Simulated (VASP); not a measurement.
# HgTe (P3_121) in VASP: relaxation of cell and atoms with LDA

Aim: the relaxation of cell and atoms of HgTe with LDA.

Program: VASP 6.6.1. These are calculated values, not measurements. Logs are shortened: lines on timing, memory, paths and dates and some standing lists are left out, and cuts for length are marked.

**1. The cell of the first run**

The structure is trigonal, space group P3_121 (No. 152). Conventional cell: a = 4.438 Å, b = 4.438 Å, c = 10.064 Å, α = 90.00°, β = 90.00°, γ = 120.00°. Within 3.6 Å of Hg (site symmetry 2) lie 6 Te at 2.72 to 3.54 Å. Te (site symmetry 2) has 6 Hg at 2.72 to 3.54 Å within 3.6 Å.

**2. Relaxation of cell and atoms, LDA**

File INCAR:

```
PREC = Accurate
ENCUT = 600
EDIFF = 1E-6
ISMEAR = 0
SIGMA = 0.02
LREAL = False
LASPH = True
NELM = 60
ALGO = Normal
ISIF = 3
LWAVE = False
LCHARG = False
IBRION = 2
NSW = 100
EDIFFG = -0.005
```

File KPOINTS:

```
Automatic mesh
0
Gamma
  12 12 4
```

File POSCAR:

```
HgTe
1.0
    4.4375243313      0.0000000000      0.0000000000
   -2.2187621657      3.8430088008      0.0000000000
    0.0000000000      0.0000000000     10.0643328818
Hg Te
3 3
Direct
    0.3584143559      0.3584143559      0.0000000000
    0.0000000000      0.6415856441      0.6666666667
    0.6415856441      0.0000000000      0.3333333333
    0.4509777681      0.4509777681      0.5000000000
    0.0000000000      0.5490222319      0.1666666667
    0.5490222319      0.0000000000      0.8333333333
```

Potentials or basis: VASP PAW LDA potentials, release 64 (Hg, Te).

Command:

```bash
$ cat potpaw_LDA.64/Hg/POTCAR potpaw_LDA.64/Te/POTCAR > POTCAR
$ mpirun -np 1 vasp_std > vasp.out
```

OUTCAR:

```text
PREC = Accurate
   ENCUT = 600
   EDIFF = 1E-6
   ISMEAR = 0
   LREAL = False
   LASPH = True
   NELM = 60
   ISIF = 3
   IBRION = 2
   NSW = 100
   EDIFFG = -0.005

 ion  position               nearest neighbor table
   1  0.358  0.358  0.000-   5 2.72   6 2.72   5 3.04   6 3.04   6 3.54   5 3.54
   2  0.000  0.642  0.667-   6 2.72   4 2.72   6 3.04   4 3.04   6 3.54   4 3.54
   3  0.642  0.000  0.333-   5 2.72   4 2.72   5 3.04   4 3.04   5 3.54   4 3.54
   4  0.451  0.451  0.500-   2 2.72   3 2.72   2 3.04   3 3.04   3 3.54   2 3.54
   5  0.000  0.549  0.167-   3 2.72   1 2.72   3 3.04   1 3.04   3 3.54   1 3.54
   6  0.549  0.000  0.833-   2 2.72   1 2.72   2 3.04   1 3.04   2 3.54   1 3.54

  LATTYP: Found a hexagonal cell.
 ALAT       =     4.4375243313
 C/A-ratio  =     2.2680062419

  Lattice vectors:

 A1 = (   4.4375243313,   0.0000000000,   0.0000000000)
 A2 = (  -2.2187621657,   3.8430088008,   0.0000000000)
 A3 = (   0.0000000000,   0.0000000000,  10.0643328818)

Analysis of symmetry for initial positions (statically):
=====================================================================
 Subroutine PRICEL returns:
 Original cell was already a primitive cell.

 Routine SETGRP: Setting up the symmetry group for a
 hexagonal supercell.

 Subroutine GETGRP returns: Found  6 space group operations
 (whereof  2 operations were pure point group operations)
 out of a pool of 24 trial point group operations.

The static configuration has the point symmetry C_2 .
 The point group associated with its full space group is D_3 .

Analysis of symmetry for dynamics (positions and initial velocities):
=====================================================================
 Subroutine PRICEL returns:
 Original cell was already a primitive cell.

 Routine SETGRP: Setting up the symmetry group for a
 hexagonal supercell.

 Subroutine GETGRP returns: Found  6 space group operations
 (whereof  2 operations were pure point group operations)
 out of a pool of 24 trial point group operations.

The dynamic configuration has the point symmetry C_2 .
 The point group associated with its full space group is D_3 .

 Subroutine INISYM returns: Found  6 space group operations
 (whereof  2 operations are pure point group operations),
 and found     1 'primitive' translations

----------------------------------------------------------------------------------------

                                     Primitive cell

  volume of cell :     171.6315

  direct lattice vectors                    reciprocal lattice vectors
     4.437524331  0.000000000  0.000000000     0.225350877  0.130106390  0.000000000
    -2.218762166  3.843008801  0.000000000     0.000000000  0.260212779  0.000000000
     0.000000000  0.000000000 10.064332882     0.000000000  0.000000000  0.099360783

  length of vectors
     4.437524331  4.437524331 10.064332882     0.260212779  0.260212779  0.099360783

  position of ions in fractional coordinates (direct lattice)
     0.358414356  0.358414356  0.000000000
     0.000000000  0.641585644  0.666666667
     0.641585644  0.000000000  0.333333333
     0.450977768  0.450977768  0.500000000
     0.000000000  0.549022232  0.166666667
     0.549022232  0.000000000  0.833333333

  ion indices of the primitive-cell ions
   primitive index   ion index
                 1           1
                 2           2
                 3           3
                 4           4
                 5           5
                 6           6

----------------------------------------------------------------------------------------

 KPOINTS: Automatic mesh

Automatic generation of k-mesh.
 Grid dimensions read from file:
 generate k-points for:   12   12    4

 Generating k-lattice:

  Cartesian coordinates                     Fractional coordinates (reciprocal lattice)
     0.018779240  0.010842199  0.000000000     0.083333333  0.000000000  0.000000000
     0.000000000  0.021684398  0.000000000     0.000000000  0.083333333  0.000000000
     0.000000000  0.000000000  0.024840196     0.000000000  0.000000000  0.250000000

  Length of vectors
     0.021684398  0.021684398  0.024840196

  Shift w.r.t. Gamma in fractional coordinates (k-lattice)
     0.000000000  0.000000000  0.000000000

 Subroutine IBZKPT returns following result:
 ===========================================

 Found     69 irreducible k-points:

 Following reciprocal coordinates:
            Coordinates               Weight
  0.000000  0.000000  0.000000      1.000000
  0.083333  0.000000  0.000000      6.000000
  0.166667  0.000000  0.000000      6.000000
  0.250000  0.000000  0.000000      6.000000
  0.333333  0.000000  0.000000      6.000000
  0.416667  0.000000  0.000000      6.000000
[... 16 lines left out ...]
  0.166667  0.000000  0.250000      6.000000
  0.000000  0.166667  0.250000      6.000000
 [... further k-points ...]
   k-points           NKPTS =     69   k-points in BZ     NKDIM =     69   number of bands    NBANDS=     32
   number of dos      NEDOS =    301   number of ions     NIONS =      6
   total plane-waves  NPLWV = 103680
   dimension x,y,z NGX =    36 NGY =   36 NGZ =   80
   dimension x,y,z NGXF=    72 NGYF=   72 NGZF=  160
   ions per type =               3   3
   NGX,Y,Z   is equivalent  to a cutoff of  13.49, 13.49, 13.21 a.u.
   NGXF,Y,Z  is equivalent  to a cutoff of  26.97, 26.97, 26.43 a.u.
 SYSTEM =  unknown system
   PREC   = accura    normal or accurate (medium, high low for compatibility)
   ISTART =      0    job   : 0-new  1-cont  2-samecut
   ICHARG =      2    charge: 1-file 2-atom 10-const
   ISPIN  =      1    spin polarized calculation?
   LNONCOLLINEAR =      F non collinear calculations
   LSORBIT =      F    spin-orbit coupling
   LASPH  =      T    aspherical Exc in radial PAW
   ENCUT  =  600.0 eV  44.10 Ry    6.64 a.u.   8.86  8.86 20.10*2*pi/ulx,y,z
   NELM   =     60;   NELMIN=  2; NELMDL= -5     # of ELM steps
   EDIFF  = 0.1E-05   stopping-criterion for ELM
   LREAL  =      F    real-space projection
   EDIFFG = -.5E-02   stopping-criterion for IOM
   NSW    =    100    number of steps for IOM
   IBRION =      2    ionic relax: 0-MD 1-quasi-New 2-CG
   NFREE  =      1    steps in history (QN), initial steepest desc. (CG)
   ISIF   =      3    stress and relaxation
   ISYM   =      2    0-nonsym 1-usesym 2-fastsym
   POTIM  = 0.5000    time-step for ionic-motion
   TEBEG  =    0.0;   TEEND  =   0.0 temperature during run
   PSTRESS=    0.0 pullay stress
   NELECT =      54.0000    total number of electrons
   NUPDOWN=      -1.0000    fix difference up-down
   EMIN   =  10.00;   EMAX   =-10.00  energy-range for DOS
   EFERMI =   0.00;   METHOD = LEGACY
   ISMEAR =     0;   SIGMA  =   0.02  broadening in eV -4-tet -1-fermi 0-gaus
   EFERMI_NEDOS =   21; number of points for ismear=-14 and -15
   IALGO  =     38    algorithm
   IMIX   =      4    mixing-type and parameters
     AMIX     =   0.40;   BMIX     =  1.00
     AMIX_MAG =   1.60;   BMIX_MAG =  1.00
  volume/ion in A,a.u.               =      28.61       193.04
  Fermi-wavevector in a.u.,A,eV,Ry     =   1.113458  2.104130 16.868340  1.239788
  Thomas-Fermi vector in A             =   2.250043
   LORBIT       =      0    0 simple, 1 ext, 2 COOP (PROOUT), +10 PAW based schemes
   GGA     = CA    functional components
   LHFCALC =     F    Hartree Fock is set to
   AEXX    =    0.0000 exact exchange contribution
   IVDW    =     0    specifies the selected vdW correction
   LEPSILON=     F    determine dielectric tensor
   LRPA    =     F    only Hartree local field effects (RPA)
 conjugate gradient relaxation of ions
 non-spin polarized calculation
 Gauss-broadening in eV      SIGMA  =   0.02
  energy-cutoff  :      600.00
  volume of cell :      171.63
 maximum number of plane-waves:      5764
   NGX = 17   NGY = 17   NGZ = 41

--------------------------------------- Ionic step        1  -------------------------------------------

 number of electron      53.9999998 magnetization

 Free energy of the ion-electron system (eV)
  ---------------------------------------------------
  ext. energy  EPLUGINS =         0.00000000
  ---------------------------------------------------
  free energy    TOTEN  =       -14.90326526 eV

  energy without entropy =      -14.90326526  energy(sigma->0) =      -14.90326526

------------------------ aborting loop because EDIFF is reached ----------------------------------------

  FORCE on cell =-STRESS in cart. coord.  units (eV):
  Direction    XX          YY          ZZ          XY          YZ          ZX
  --------------------------------------------------------------------------------------
  -------------------------------------------------------------------------------------
  Total        0.4082169      0.4082169      0.4691869     -0.0000000      0.0000000      0.0000000
  in kB        3.8106968      3.8106968      4.3798506     -0.0000000      0.0000000      0.0000000
  external PRESSURE =       4.0004147 kB  Pullay stress =       0.0000000 kB
[... 25 lines left out ...]
  energy  without entropy=      -14.9032652597  energy(sigma->0) =      -14.90326526

--------------------------------------- Ionic step        2  -------------------------------------------

 number of electron      53.9999998 magnetization

 E-fermi :   4.3669     XC(G=0):  -9.9973

 val. band max:        4.2755498874   @ k =   0.0000   0.0000   0.5000
 cond. band min:       4.6241717733   @ k =   0.5000   0.0000   0.0000
 fundamental gap:      0.3486218860
 Fermi energy:         4.3669002405

 k-point     1 :       0.0000    0.0000    0.0000
  band No.  band energies     occupation
      1      -8.1990      2.00000
      2      -7.2341      2.00000
      3      -7.2341      2.00000
      4      -3.3025      2.00000
      5      -3.3025      2.00000
      6      -3.0759      2.00000
[... 904 lines left out ...]
  FREE ENERGIE OF THE ION-ELECTRON SYSTEM (eV)
  ---------------------------------------------------
  free  energy   TOTEN  =       -14.9048533908 eV

  energy  without entropy=      -14.9048533908  energy(sigma->0) =      -14.90485339

[... ionic steps 4 to 7 ...]

--------------------------------------- Ionic step        8  -------------------------------------------

 number of electron      53.9999996 magnetization

------------------------ aborting loop because EDIFF is reached ----------------------------------------

  FORCE on cell =-STRESS in cart. coord.  units (eV):
  Direction    XX          YY          ZZ          XY          YZ          ZX
  --------------------------------------------------------------------------------------
  -------------------------------------------------------------------------------------
  Total        0.0017855      0.0017855     -0.0140730     -0.0000000      0.0000000      0.0000000
  in kB        0.0165795      0.0165795     -0.1306785     -0.0000000      0.0000000      0.0000000
  external PRESSURE =      -0.0325065 kB  Pullay stress =       0.0000000 kB
[... 65 lines left out ...]
  energy  without entropy=      -14.9050215666  energy(sigma->0) =      -14.90502157

--------------------------------------- Ionic step       10  -------------------------------------------

 number of electron      53.9999996 magnetization

 Free energy of the ion-electron system (eV)
  ---------------------------------------------------
  ext. energy  EPLUGINS =         0.00000000
  ---------------------------------------------------
  free energy    TOTEN  =       -14.90513866 eV

  energy without entropy =      -14.90513866  energy(sigma->0) =      -14.90513866

 E-fermi :   4.4256     XC(G=0): -10.0232

 val. band max:        4.3348714414   @ k =   0.0000   0.0000   0.5000
 cond. band min:       4.6704100078   @ k =   0.5000   0.0000   0.0000
 fundamental gap:      0.3355385664
 Fermi energy:         4.4255761875

 k-point     1 :       0.0000    0.0000    0.0000
  band No.  band energies     occupation
      1      -8.1711      2.00000
      2      -7.2007      2.00000
      3      -7.2007      2.00000
      4      -3.2623      2.00000
      5      -3.2622      2.00000
      6      -3.0348      2.00000
[... 864 lines left out ...]
  FREE ENERGIE OF THE ION-ELECTRON SYSTEM (eV)
  ---------------------------------------------------
  free  energy   TOTEN  =       -14.9051386573 eV

  energy  without entropy=      -14.9051386573  energy(sigma->0) =      -14.90513866

 reached required accuracy - stopping structural energy minimisation
```

It took 46 min on 1 thread of Oxide Virtual Turin-like, shared host; peak memory 0.5 GiB.

Results:

| Quantity | Value |
| --- | --- |
| Free energy | -14.9051 eV |
| Relaxed volume | 28.74 Å³/atom |
| Relaxed cell | a = 4.441 Å, b = 4.441 Å, c = 10.095 Å, α = 90.00°, β = 90.00°, γ = 120.00° |
| Space group after relaxing (to 0.1 Å) | P3_121 (No. 152) |
| Energy gained by relaxing | 0.3 meV/atom |
| Ionic steps | 10 |
| Pressure after relaxing | 0.0 GPa |
| Largest force after relaxing | 0.005 eV/Å |
| Band gap on the k mesh | 0.34 eV (least direct gap 0.57 eV) |

Forces on the atoms (eV/Å):
```
Hg   0.002  0.004  0.000
Hg   0.002 -0.004  0.000
Hg  -0.005  0.000  0.000
Te   0.002  0.004  0.000
Te   0.002 -0.004  0.000
Te  -0.005  0.000  0.000
```

Step by step:
| step | energy change (eV) | largest force (eV/Å) | pressure (GPa) | volume (Å³) |
| --- | --- | --- | --- | --- |
| 1 | 0.0000 | 0.0551 | 0.40 | 171.63 |
| 2 | -0.0011 | 0.0139 | -0.23 | 173.41 |
| 3 | -0.0016 | 0.0140 | -0.04 | 172.78 |
| 4 | -0.0016 | 0.0141 | 0.01 | 172.72 |
| 5 | -0.0016 | 0.0140 | 0.01 | 172.75 |
| 6 | -0.0016 | 0.0135 | -0.01 | 172.73 |
| 7 | -0.0017 | 0.0116 | 0.00 | 172.66 |
| 8 | -0.0019 | 0.0073 | 0.00 | 172.54 |
| 9 | -0.0018 | 0.0149 | 0.00 | 172.29 |
| 10 | -0.0019 | 0.0048 | 0.00 | 172.47 |

Final structure:
```
Hg Te
1.0
     4.44148    0.00000    0.00000
    -2.22074    3.84643    0.00000
     0.00000    0.00000   10.09530
Hg Te
3 3
Direct
  0.36034 0.36034 0.00000
  0.00000 0.63966 0.66667
  0.63966 0.00000 0.33333
  0.44927 0.44927 0.50000
  0.00000 0.55073 0.16667
  0.55073 0.00000 0.83333
```

Levels at points of the mesh, in eV from the valence-band top:
```csv
k point,band 23,band 24,band 25,band 26,band 27,band 28,band 29,band 30,band 31,band 32
"(0.00, 0.00, 0.00)",-1.18,-1.18,-0.24,-0.22,-0.22,0.35,2.12,2.12,3.36,3.36
"(0.50, 0.00, 0.00)",-2.56,-2.39,-1.60,-1.18,-0.97,0.34,1.22,1.64,2.87,3.87
"(0.00, 0.00, 0.50)",-1.33,-1.23,-0.22,-0.22,0.00,1.37,1.37,2.01,2.88,4.01
"(0.50, 0.00, 0.50)",-2.79,-2.13,-2.10,-1.23,-1.02,0.76,1.19,2.35,3.04,3.81
```

Caveat: spin-orbit coupling is left out, which moves the levels of the heavy elements.
